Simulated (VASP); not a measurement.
Set up this calculation in VASP 6.6.1, as the native input.

* Task: single point
* Functional: PBE-based global hybrid with 15 % exact exchange
* Potentials or basis: VASP PAW PBE potentials, release 64 (B, P)
* Cutoff: 420 eV
* k mesh: 4 × 4 × 4
* Occupations: gaussian, width 0.01 eV
* Spin: no spin polarisation
* Dipole correction: no
* Grid for exact exchange (PRECFOCK): Normal
* Share of exact exchange: 0.15
* Further INCAR settings: ALGO = Normal; EDIFF = 1e-06; NBANDS = 11

Crystal: BP.

```
CELL_PARAMETERS angstrom
0.00000 2.26900 2.26900
2.26900 0.00000 2.26900
2.26900 2.26900 0.00000
ATOMIC_POSITIONS crystal
B 0.00000 0.00000 0.00000
P 0.25000 0.25000 0.25000
```

These files were run (other wordings do the same):

POSCAR

```
BP
1.0
    0.0000000000      2.2690000000      2.2690000000
    2.2690000000      0.0000000000      2.2690000000
    2.2690000000      2.2690000000      0.0000000000
B P
1 1
Direct
    0.0000000000      0.0000000000      0.0000000000
    0.2500000000      0.2500000000      0.2500000000
```

INCAR.step1

```
SYSTEM = BP
PREC     = Accurate       ! precision mode
ENCUT    = 420            ! plane-wave cutoff, eV
EDIFF    = 1E-5           ! SCF threshold, eV
ISMEAR   = 0              ! smearing method
SIGMA    = 0.01           ! smearing width, eV
LREAL    = .False.        ! projectors in reciprocal space
LASPH    = .True.         ! aspherical terms in the spheres
NELM     = 120            ! most SCF steps
ALGO     = Normal         ! electronic algorithm
ISIF     = 2              ! what is computed and relaxed
LWAVE    = .True.         ! write WAVECAR
LCHARG   = .False.        ! write CHGCAR
NBANDS   = 11             ! bands
GGA      = PE             ! functional
GGA_COMPAT= .False.
```

INCAR.step2

```
SYSTEM = BP
PREC     = Accurate       ! precision mode
ENCUT    = 420            ! plane-wave cutoff, eV
EDIFF    = 1E-6           ! SCF threshold, eV
ISMEAR   = 0              ! smearing method
SIGMA    = 0.01           ! smearing width, eV
LREAL    = .False.        ! projectors in reciprocal space
LASPH    = .True.         ! aspherical terms in the spheres
NELM     = 120            ! most SCF steps
ALGO     = Normal         ! electronic algorithm
ISIF     = 2              ! what is computed and relaxed
LWAVE    = .False.        ! write WAVECAR
LCHARG   = .False.        ! write CHGCAR
GGA      = PE             ! functional
LHFCALC  = .True.         ! exact exchange
AEXX     = 0.15           ! exact-exchange fraction
PRECFOCK = Normal       
NBANDS   = 11             ! bands
ISTART   = 1            
GGA_COMPAT= .False.
```

KPOINTS

```
Automatic mesh
0
Gamma
  4 4 4
  0 0 0
```

Potentials or basis: VASP PAW PBE potentials, release 64 (B, P).

The run is started by

```sh
$ cat potpaw_PBE.64/B/POTCAR potpaw_PBE.64/P/POTCAR > POTCAR
$ cp INCAR.step1 INCAR
$ mpirun -np 1 vasp_std > vasp.out
$ cp INCAR.step2 INCAR
$ mpirun -np 1 vasp_std > vasp.out
```

It gave:

```yaml
Pressure: 0.0 GPa
Band_gap_on_the_k_mesh: 2.24 eV (least direct gap 4.43 eV)
```

Caveat: the k points lie up to 0.60 Å⁻¹ apart; the PAW data sets were made with another functional, which shifts forces and pressure a little.

Run time: 47 s on 1 thread of Intel Xeon 8481C (shared host), peak memory 0.13 GiB.
